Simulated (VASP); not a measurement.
# MgSe (scan) (F-43m) in VASP: further runs

Runs on MgSe (scan). Level: r2SCAN. Tasks: single point.

Everything below comes from runs of VASP 6.6.1. Logs are shortened: lines on timing, memory, paths and dates and some standing lists are left out, and cuts for length are marked.

## (1) The cell of the first run

It takes space group F-43m (No. 216, cubic). Conventional cell: a = 5.889 Å, b = 5.889 Å, c = 5.889 Å, α = 90.00°, β = 90.00°, γ = 90.00°. Mg (site symmetry -43m) has 4 Se at 2.55 Å within 3.4 Å. Se (site symmetry -43m) has 4 Mg at 2.55 Å within 3.4 Å.

## (2) Single point, r2SCAN (strained cell)

Contents of POSCAR:

```
MgSe
1.0
    0.0000000000      2.9442872025      2.9442872025
    2.9442872025      0.0000000000      2.9442872025
    2.9442872025      2.9442872025      0.0000000000
Mg Se
1 1
Direct
    0.0000000000      0.0000000000      0.0000000000
    0.2500000000      0.2500000000      0.2500000000
```

Contents of INCAR.step1:

```
  PREC = Accurate
  ENCUT = 660
  ISMEAR = 0
  SIGMA = 0.02
  LREAL = False
  LASPH = True
  NELM = 120
  NBANDS = 11
  GGA = PE
  ALGO = Normal
  EDIFF = 1E-5
  LWAVE = True
  LCHARG = False
  GGA_COMPAT = False
```

Contents of INCAR.step2:

```
  PREC = Accurate
  ENCUT = 660
  EDIFF = 1E-6
  ISMEAR = 0
  SIGMA = 0.02
  LREAL = False
  LASPH = True
  NELM = 120
  ALGO = Normal
  ISIF = 2
  LWAVE = False
  LCHARG = False
  METAGGA = R2SCAN
  LMIXTAU = True
  NBANDS = 11
  ISTART = 1
  GGA_COMPAT = False
```

Contents of KPOINTS:

```
regular mesh
0
Gamma
  6 6 6
```

Potentials or basis: VASP PAW PBE potentials, release 64 (Mg, Se).

Run with:

```console
$ cat potpaw_PBE.64/Mg/POTCAR potpaw_PBE.64/Se/POTCAR > POTCAR
$ cp INCAR.step1 INCAR
$ mpirun -np 1 vasp_std > vasp.out
$ cp INCAR.step2 INCAR
$ mpirun -np 1 vasp_std > vasp.out
```

OUTCAR:

```text
PREC = Accurate
   ENCUT = 660
   EDIFF = 1E-6
   ISMEAR = 0
   LREAL = False
   LASPH = True
   NELM = 120
   ISIF = 2
   METAGGA = R2SCAN
   ISTART = 1

 ion  position               nearest neighbor table
   1  0.000  0.000  0.000-   2 2.55   2 2.55   2 2.55   2 2.55
   2  0.250  0.250  0.250-   1 2.55   1 2.55   1 2.55   1 2.55

  LATTYP: Found a face centered cubic cell.
 ALAT       =     5.8885744050

  Lattice vectors:

 A1 = (   0.0000000000,   2.9442872025,   2.9442872025)
 A2 = (   2.9442872025,   0.0000000000,   2.9442872025)
 A3 = (   2.9442872025,   2.9442872025,   0.0000000000)

Analysis of symmetry for initial positions (statically):
=====================================================================
 Subroutine PRICEL returns:
 Original cell was already a primitive cell.

 Routine SETGRP: Setting up the symmetry group for a
 face centered cubic supercell.

 Subroutine GETGRP returns: Found 24 space group operations
 (whereof 24 operations were pure point group operations)
 out of a pool of 48 trial point group operations.

The static configuration has the point symmetry T_d .

Analysis of symmetry for dynamics (positions and initial velocities):
=====================================================================
 Subroutine PRICEL returns:
 Original cell was already a primitive cell.

 Routine SETGRP: Setting up the symmetry group for a
 face centered cubic supercell.

 Subroutine GETGRP returns: Found 24 space group operations
 (whereof 24 operations were pure point group operations)
 out of a pool of 48 trial point group operations.

The dynamic configuration has the point symmetry T_d .

 Subroutine INISYM returns: Found 24 space group operations
 (whereof 24 operations are pure point group operations),
 and found     1 'primitive' translations

----------------------------------------------------------------------------------------

                                     Primitive cell

  volume of cell :      51.0470

  direct lattice vectors                    reciprocal lattice vectors
     0.000000000  2.944287202  2.944287202    -0.169820390  0.169820390  0.169820390
     2.944287202  0.000000000  2.944287202     0.169820390 -0.169820390  0.169820390
     2.944287202  2.944287202  0.000000000     0.169820390  0.169820390 -0.169820390

  length of vectors
     4.163850893  4.163850893  4.163850893     0.294137543  0.294137543  0.294137543

  position of ions in fractional coordinates (direct lattice)
     0.000000000  0.000000000  0.000000000
     0.250000000  0.250000000  0.250000000

  ion indices of the primitive-cell ions
   primitive index   ion index
                 1           1
                 2           2

----------------------------------------------------------------------------------------

 KPOINTS: regular mesh

Automatic generation of k-mesh.
 Grid dimensions read from file:
 generate k-points for:    6    6    6

 Generating k-lattice:

  Cartesian coordinates                     Fractional coordinates (reciprocal lattice)
    -0.028303398  0.028303398  0.028303398     0.166666667  0.000000000  0.000000000
     0.028303398 -0.028303398  0.028303398     0.000000000  0.166666667  0.000000000
     0.028303398  0.028303398 -0.028303398     0.000000000  0.000000000  0.166666667

  Length of vectors
     0.049022924  0.049022924  0.049022924

  Shift w.r.t. Gamma in fractional coordinates (k-lattice)
     0.000000000  0.000000000  0.000000000

 Subroutine IBZKPT returns following result:
 ===========================================

 Found     16 irreducible k-points:

 Following reciprocal coordinates:
            Coordinates               Weight
  0.000000  0.000000  0.000000      1.000000
  0.166667  0.000000  0.000000      8.000000
  0.333333  0.000000  0.000000      8.000000
  0.500000  0.000000  0.000000      4.000000
  0.166667  0.166667  0.000000      6.000000
  0.333333  0.166667  0.000000     24.000000
[... 8 lines left out ...]
 -0.333333  0.333333  0.166667     24.000000
 -0.333333  0.500000  0.166667     12.000000
   k-points           NKPTS =     16   k-points in BZ     NKDIM =     16   number of bands    NBANDS=     11
   number of dos      NEDOS =    301   number of ions     NIONS =      2
   total plane-waves  NPLWV =  46656
   dimension x,y,z NGX =    36 NGY =   36 NGZ =   36
   dimension x,y,z NGXF=    72 NGYF=   72 NGZF=   72
   ions per type =               1   1
   NGX,Y,Z   is equivalent  to a cutoff of  14.37, 14.37, 14.37 a.u.
   NGXF,Y,Z  is equivalent  to a cutoff of  28.75, 28.75, 28.75 a.u.
 SYSTEM =  unknown system
   PREC   = accura    normal or accurate (medium, high low for compatibility)
   ISTART =      1    job   : 0-new  1-cont  2-samecut
   ICHARG =      0    charge: 1-file 2-atom 10-const
   ISPIN  =      1    spin polarized calculation?
   LNONCOLLINEAR =      F non collinear calculations
   LSORBIT =      F    spin-orbit coupling
   LASPH  =      T    aspherical Exc in radial PAW
   ENCUT  =  660.0 eV  48.51 Ry    6.96 a.u.   8.72  8.72  8.72*2*pi/ulx,y,z
   NELM   =    120;   NELMIN=  2; NELMDL=  0     # of ELM steps
   EDIFF  = 0.1E-05   stopping-criterion for ELM
   LREAL  =      F    real-space projection
   EDIFFG = 0.1E-04   stopping-criterion for IOM
   NSW    =      0    number of steps for IOM
   IBRION =     -1    ionic relax: 0-MD 1-quasi-New 2-CG
   NFREE  =      0    steps in history (QN), initial steepest desc. (CG)
   ISIF   =      2    stress and relaxation
   ISYM   =      2    0-nonsym 1-usesym 2-fastsym
   POTIM  = 0.5000    time-step for ionic-motion
   TEBEG  =    0.0;   TEEND  =   0.0 temperature during run
   PSTRESS=    0.0 pullay stress
   NELECT =       8.0000    total number of electrons
   NUPDOWN=      -1.0000    fix difference up-down
   EMIN   =  10.00;   EMAX   =-10.00  energy-range for DOS
   EFERMI =   0.00;   METHOD = LEGACY
   ISMEAR =     0;   SIGMA  =   0.02  broadening in eV -4-tet -1-fermi 0-gaus
   EFERMI_NEDOS =   21; number of points for ismear=-14 and -15
   IALGO  =     38    algorithm
   IMIX   =      4    mixing-type and parameters
     AMIX     =   0.40;   BMIX     =  1.00
     AMIX_MAG =   1.60;   BMIX_MAG =  1.00
  volume/ion in A,a.u.               =      25.52       172.24
  Fermi-wavevector in a.u.,A,eV,Ry     =   0.882635  1.667939 10.599553  0.779045
  Thomas-Fermi vector in A             =   2.003293
   LORBIT       =      0    0 simple, 1 ext, 2 COOP (PROOUT), +10 PAW based schemes
   METAGGA = R2SCAN    functional components
   LHFCALC =     F    Hartree Fock is set to
   AEXX    =    0.0000 exact exchange contribution
   IVDW    =     0    specifies the selected vdW correction
   LEPSILON=     F    determine dielectric tensor
   LRPA    =     F    only Hartree local field effects (RPA)
 non-spin polarized calculation
 Gauss-broadening in eV      SIGMA  =   0.02
  energy-cutoff  :      660.00
  volume of cell :       51.05
 maximum number of plane-waves:      1989
   NGX = 17   NGY = 17   NGZ = 17

 number of electron       8.0000000 magnetization

 Free energy of the ion-electron system (eV)
  ---------------------------------------------------
  ext. energy  EPLUGINS =         0.00000000
  ---------------------------------------------------
  free energy    TOTEN  =       -21.39366109 eV

  energy without entropy =      -21.39366109  energy(sigma->0) =      -21.39366109

 E-fermi :   0.6641     XC(G=0):  -8.6526

 val. band max:        0.5329596617   @ k =   0.0000   0.0000   0.0000
 cond. band min:       3.9922113066   @ k =   0.0000   0.0000   0.0000
 fundamental gap:      3.4592516448
 Fermi energy:         0.6640936765

 k-point     1 :       0.0000    0.0000    0.0000
  band No.  band energies     occupation
      1     -11.5674      2.00000
      2       0.5330      2.00000
      3       0.5330      2.00000
      4       0.5330      2.00000
      5       3.9922      0.00000
      6       8.3773      0.00000
      7       8.3773      0.00000
      8       8.3773      0.00000
      9      11.5422      0.00000
     10      11.5422      0.00000
     11      13.3718      0.00000

 k-point     2 :       0.1667    0.0000    0.0000
  band No.  band energies     occupation
      1     -11.4283      2.00000
      2      -0.6313      2.00000
      3       0.4284      2.00000
      4       0.4284      2.00000
      5       5.0493      0.00000
      6       8.2152      0.00000
      7       8.6446      0.00000
      8       8.6446      0.00000
      9      10.8363      0.00000
     10      10.8363      0.00000
     11      12.8171      0.00000

 k-point     3 :       0.3333    0.0000    0.0000
  band No.  band energies     occupation
      1     -11.1207      2.00000
      2      -2.1568      2.00000
      3       0.2397      2.00000
      4       0.2397      2.00000
      5       5.6070      0.00000
      6       8.3855      0.00000
      7       8.3855      0.00000
      8       9.0247      0.00000
      9      11.8144      0.00000
     10      11.8144      0.00000
     11      12.2161      0.00000

 k-point     4 :       0.5000    0.0000    0.0000
  band No.  band energies     occupation
      1     -10.9483      2.00000
      2      -2.7813      2.00000
      3       0.1537      2.00000
      4       0.1537      2.00000
      5       5.5400      0.00000
      6       8.0988      0.00000
      7       8.0988      0.00000
      8       9.4586      0.00000
      9      13.2550      0.00000
     10      14.1685      0.00000
     11      14.1685      0.00000
[... 127 lines left out ...]
 k-point    14 :       0.5000    0.3333    0.1667
  band No.  band energies     occupation
      1     -10.9103      2.00000
      2      -2.0858      2.00000
      3      -0.9119      2.00000
      4      -0.2479      2.00000
      5       6.2798      0.00000
      6       7.6119      0.00000
      7       8.0662      0.00000
      8      10.5471      0.00000
      9      11.3823      0.00000
     10      13.9351      0.00000
     11      15.3104      0.00000

 k-point    15 :      -0.3333    0.3333    0.1667
  band No.  band energies     occupation
      1     -10.7931      2.00000
      2      -2.2000      2.00000
      3      -1.2777      2.00000
      4      -0.4659      2.00000
      5       6.3821      0.00000
      6       7.5656      0.00000
      7       9.1998      0.00000
      8       9.9594      0.00000
      9      11.6096      0.00000
     10      13.7327      0.00000
     11      15.1655      0.00000

 k-point    16 :      -0.3333    0.5000    0.1667
  band No.  band energies     occupation
      1     -10.7399      2.00000
      2      -2.1726      2.00000
      3      -1.1690      2.00000
      4      -0.8512      2.00000
      5       5.5713      0.00000
      6       7.3927      0.00000
      7       9.8542      0.00000
      8      10.2993      0.00000
      9      13.1761      0.00000
     10      14.6342      0.00000
     11      15.0058      0.00000

------------------------ aborting loop because EDIFF is reached ----------------------------------------

  FORCE on cell =-STRESS in cart. coord.  units (eV):
  Direction    XX          YY          ZZ          XY          YZ          ZX
  --------------------------------------------------------------------------------------
  -------------------------------------------------------------------------------------
  Total        0.4327665      0.4327665      0.4327665     -0.0000000     -0.0000000     -0.0000000
  in kB       13.5829362     13.5829362     13.5829362     -0.0000000     -0.0000000     -0.0000000
  external PRESSURE =      13.5829362 kB  Pullay stress =       0.0000000 kB

 VOLUME and BASIS-vectors are now :
 -----------------------------------------------------------------------------
  energy-cutoff  :      660.00
  volume of cell :       51.05
      direct lattice vectors                 reciprocal lattice vectors
     0.000000000  2.944287202  2.944287202    -0.169820390  0.169820390  0.169820390
     2.944287202  0.000000000  2.944287202     0.169820390 -0.169820390  0.169820390
     2.944287202  2.944287202  0.000000000     0.169820390  0.169820390 -0.169820390

 POSITION                                       TOTAL-FORCE (eV/Angst)
 -----------------------------------------------------------------------------------
      0.00000      0.00000      0.00000         0.000000      0.000000      0.000000
      1.47214      1.47214      1.47214        -0.000000     -0.000000     -0.000000
 -----------------------------------------------------------------------------------
    total drift:                                0.000000      0.000000      0.000000

  FREE ENERGIE OF THE ION-ELECTRON SYSTEM (eV)
  ---------------------------------------------------
  free  energy   TOTEN  =       -21.3936610864 eV

  energy  without entropy=      -21.3936610864  energy(sigma->0) =      -21.39366109
```

It took 2 min on 1 thread of AMD EPYC 7R13, shared host; peak memory 0.19 GiB.

Results:

| Property | Result |
| --- | --- |
| Free energy | -21.3937 eV |
| Pressure | 1.4 GPa |
| Band gap on the k mesh | 3.46 eV, direct |

Caveat: the cell differs from its parent crystal (strained cell); the PAW data sets were made with another functional, which shifts forces and pressure a little. A k mesh can miss the band edges.

## (3) Single point, r2SCAN

POSCAR is that of step 2.

Contents of INCAR.step1:

```
SYSTEM = MgSe
  ALGO = Normal
  EDIFF = 1E-5
  ENCUT = 660
  GGA = PE
  GGA_COMPAT = .False.
  ISMEAR = 0
  LASPH = .True.
  LCHARG = .False.
  LREAL = .False.
  LWAVE = .True.
  NBANDS = 11
  NELM = 120
  PREC = Accurate
  SIGMA = 0.01
```

Contents of INCAR.step2:

```
SYSTEM = MgSe
  ALGO = Normal
  EDIFF = 1E-6
  ENCUT = 660
  GGA_COMPAT = .False.
  ISIF = 2
  ISMEAR = 0
  ISTART = 1
  LASPH = .True.
  LCHARG = .False.
  LMIXTAU = .True.
  LREAL = .False.
  LWAVE = .False.
  METAGGA = R2SCAN
  NBANDS = 11
  NELM = 120
  PREC = Accurate
  SIGMA = 0.01
```

Contents of KPOINTS:

```
k-points
0
Gamma
  6 6 6
  0 0 0
```

Potentials or basis: VASP PAW PBE potentials, release 64 (Mg, Se).

Run with:

```console
$ cat potpaw_PBE.64/Mg/POTCAR potpaw_PBE.64/Se/POTCAR > POTCAR
$ cp INCAR.step1 INCAR
$ mpirun -np 1 vasp_std > vasp.out
$ cp INCAR.step2 INCAR
$ mpirun -np 1 vasp_std > vasp.out
```

It took 1.9 min on 1 thread of AMD EPYC 7R13, shared host; peak memory 0.19 GiB.

The run converged. Its results:

```yaml
Free_energy: -21.3937 eV
Pressure: 1.4 GPa
Band_gap_on_the_k_mesh: 3.46 eV, direct
```

Levels at points of the mesh, in eV from the valence-band top:
| k point | band 2 | band 3 | band 4 | band 5 | band 6 | band 7 |
| --- | --- | --- | --- | --- | --- | --- |
| (0.00, 0.00, 0.00) | 0.00 | 0.00 | 0.00 | 3.46 | 7.84 | 7.84 |
| (0.50, 0.00, 0.00) | -3.31 | -0.38 | -0.38 | 5.01 | 7.57 | 7.57 |
| (0.50, 0.50, 0.00) | -3.01 | -1.16 | -1.16 | 3.86 | 5.55 | 11.94 |

Caveat: the PAW data sets were made with another functional, which shifts forces and pressure a little. A k mesh can miss the band edges.

## (4) Single point, r2SCAN

POSCAR is that of step 3.

Contents of INCAR.step1:

```
ALGO = Normal ; EDIFF = 1E-5
ENCUT = 660 ; GGA = PE
GGA_COMPAT = False ; ISMEAR = 0
LASPH = True ; LCHARG = False
LREAL = False ; LWAVE = True
NBANDS = 11 ; NELM = 120
PREC = Accurate ; SIGMA = 0.01
```

Contents of INCAR.step2:

```
ALGO = Normal ; EDIFF = 1E-6
ENCUT = 660 ; GGA_COMPAT = False
ISIF = 2 ; ISMEAR = 0
ISTART = 1 ; LASPH = True
LCHARG = False ; LMIXTAU = True
LREAL = False ; LWAVE = False
METAGGA = R2SCAN ; NBANDS = 11
NELM = 120 ; PREC = Accurate
SIGMA = 0.01
```

Contents of KPOINTS:

```
k-points
0
Gamma
  6 6 6
```

Run with:

```console
$ cat potpaw_PBE.64/Mg/POTCAR potpaw_PBE.64/Se/POTCAR > POTCAR
$ cp INCAR.step1 INCAR
$ mpirun -np 1 vasp_std > vasp.out
$ cp INCAR.step2 INCAR
$ mpirun -np 1 vasp_std > vasp.out
```

It took 2.1 min on 1 thread of AMD EPYC 7R13, shared host; peak memory 0.19 GiB.

Results (log left out):

```
Free energy            : -21.3937 eV
Pressure               : 1.4 GPa
Band gap on the k mesh : 3.46 eV, direct
```

Levels at points of the mesh, in eV from the valence-band top:
```csv
k point,band 1,band 2,band 3,band 4,band 5,band 6,band 7,band 8,band 9
"(0.00, 0.00, 0.00)",-12.10,0.00,0.00,0.00,3.46,7.84,7.84,7.84,11.01
"(0.50, 0.00, 0.00)",-11.48,-3.31,-0.38,-0.38,5.01,7.57,7.57,8.93,12.72
"(0.50, 0.50, 0.00)",-11.28,-3.01,-1.16,-1.16,3.86,5.55,11.94,12.44,12.44
```

Caveat: the PAW data sets were made with another functional, which shifts forces and pressure a little. r2SCAN opens gaps a little over a GGA but as a rule still falls short of measured ones.
